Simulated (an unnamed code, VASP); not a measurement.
One calculation of Ti, two programs

```
Ti
1.0
     1.45074   -2.51725    0.00000
     1.45074    2.51725    0.00000
     0.00000    0.00000    2.42605
Ti
1
Direct
  0.00000 0.00000 0.00000
```

Alike in both runs: functional PBE; k mesh 4 × 4 × 8; occupations gaussian, width 0.1 eV; no spin polarisation.

The unnamed code relaxed the structure, and its values are those at the end. VASP's run is a single point on that final structure, the one shown.

```csv
,VASP,unnamed code
version,VASP 6.6.1,unnamed code
potentials or method,"VASP PAW PBE potentials, release 64 (Ti_sv)","scalar-relativistic, plane waves, PAW"
plane-wave cutoff (eV),520,420
valence electrons in the cell,12,12
```

The unnamed code gave:

* gap on the k mesh at the Fermi level (eV): none
* pressure (GPa): 0.0

Task: What did VASP give for the same quantities?

Result: gap on the k mesh at the Fermi level (eV): none; pressure (GPa): -0.1.

A gap of «none» marks a metal or a gap that the smearing closes.

The k mesh is coarse, so the values compare programs but aren't converged.

Run times:

- unnamed code: 21 s of wall time on 1 thread of an Arm Neoverse N1, started by `dft run input.yaml --threads 1 --pin off --max-ram 2560MiB --backend cpu --events-out ev --progress --plain --runs-dir out`.

Each time is that of a single run on a host shared with other jobs, which can slow it. The unnamed code's time covers its whole relaxation, of 12 steps. The unnamed code was a development build. These times show the scale of the cost.
